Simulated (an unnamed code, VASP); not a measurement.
## LiS3 in VASP and in the unnamed code

File INCAR:

```
ALGO = Normal
EDIFF = 1E-7
ENCUT = 520
GGA = PE
ISIF = 2
ISMEAR = 0
LASPH = True
LCHARG = True
LELF = True
LREAL = False
LVHAR = True
LWAVE = False
NBANDS = 31
NELM = 60
PREC = Accurate
SIGMA = 0.1
```

File KPOINTS:

```
k-points
0
Gamma
  4 4 4
```

Contents of POSCAR:

```
LiS3
1.0
    3.2743805664     -4.8942838903      0.0000000000
    3.2743805664      4.8942838903      0.0000000000
    0.0000000000      0.0000000000      4.4208517009
Li S
2 6
Direct
    0.6321000000      0.3679000000      0.2500000000
    0.3679000000      0.6321000000      0.7500000000
    0.1751000000      0.8249000000      0.2500000000
    0.8249000000      0.1751000000      0.7500000000
    0.1179000000      0.3079000000      0.2500000000
    0.8821000000      0.6921000000      0.7500000000
    0.3079000000      0.1179000000      0.7500000000
    0.6921000000      0.8821000000      0.2500000000
```

Input for the unnamed code:

```yaml
crystal:
  lattice:
    - [3.2743805664, -4.8942838903, 0.0]
    - [3.2743805664, 4.8942838903, 0.0]
    - [0.0, 0.0, 4.4208517009]
  atoms:
    - { symbol: Li, position: [0.6321, 0.3679, 0.25] }
    - { symbol: Li, position: [0.3679, 0.6321, 0.75] }
    - { symbol: S, position: [0.1751, 0.8249, 0.25] }
    - { symbol: S, position: [0.8249, 0.1751, 0.75] }
    - { symbol: S, position: [0.1179, 0.3079, 0.25] }
    - { symbol: S, position: [0.8821, 0.6921, 0.75] }
    - { symbol: S, position: [0.3079, 0.1179, 0.75] }
    - { symbol: S, position: [0.6921, 0.8821, 0.25] }
basis:
  ecutwfc: 420
kpoints:
  mp_grid: { grid: [4, 4, 4] }
hamiltonian:
  xc: pbe
scf:
  occupations: { method: gaussian, width: 0.1 }
  lower_state_search: "off"
output:
  forces: true
  stress: true
  eigenvalues: true
```

Alike in both runs: task single point; functional PBE; k mesh 4 × 4 × 4; occupations gaussian, width 0.1 eV; no spin polarisation.

|  | VASP | unnamed code |
| --- | --- | --- |
| version | VASP 6.6.1 | unnamed code |
| potentials or method | VASP PAW PBE potentials, release 64 (Li_sv, S) | scalar-relativistic, plane waves, PAW |
| plane-wave cutoff (eV) | 520 | 420 |
| valence electrons in the cell | 42 | 42 |

```csv
,VASP,unnamed code,unnamed code less VASP
gap on the k mesh at the Fermi level (eV),none,none,-
rms of the force components (eV/Å),0.194,0.195,+0.0011
```

Atom by atom the forces differ by 0.001 eV/Å (rms over components). A gap of «none» marks a metal or a gap that the smearing closes. The functional is the same, so the differences come from potentials, cutoffs and numerics.

Noted on VASP's run: the cutoff is under 1.25 times that of the potentials, so the pressure is a little rough.

How long it took:

- unnamed code: 5.7 s of wall time on 1 thread of an Arm Neoverse V1, started by `dft run input.yaml --threads 1 --pin off --max-ram 2560MiB --backend cpu --events-out ev --progress --plain --runs-dir out`.

Each run was timed once on a shared host, so it is rough. A time includes anything else that the run computed. The unnamed code was a development build.
